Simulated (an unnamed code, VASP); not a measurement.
## One calculation of Bi, two programs

```
Bi
1.0
     2.26726    1.30900    4.11667
    -2.26726    1.30900    4.11667
     0.00000   -2.61800    4.11667
Bi
2
Cartesian
  0.0000 0.0000 2.8616
  0.0000 0.0000 9.4884
```

Alike in both runs: task single point; functional r2SCAN; k mesh 9 × 9 × 9; occupations fermi-dirac, width 1 eV; no spin polarisation.

```csv
,VASP,unnamed code
version,VASP 6.6.1,unnamed code
potentials or method,"VASP PAW PBE potentials, release 64 (Bi_d)","plane waves (500 eV) with PAW, scalar-relativistic"
plane-wave cutoff (eV),520,500
valence electrons in the cell,30,30
```

```csv
,VASP,unnamed code,unnamed code less VASP
pressure (GPa),4.0,4.1,+0.05
"traceless stress, the component that is largest in VASP (GPa)",-0.66,-0.65,+0.007
```

VASP's potentials were made for PBE, not for r2SCAN.

Neither program's run includes spin-orbit coupling.

Cost of the runs:

- unnamed code: 13 s of wall time on 2 threads of an Arm Neoverse V1, started by `dft run input.yaml --threads 2 --pin off --max-ram 5120MiB --backend cpu --events-out ev --progress --plain --runs-dir out`.

Each time is that of a single run on a host shared with other jobs, which can slow it. A time includes anything else that the run computed. The unnamed code was a development build. These times show the scale of the cost.
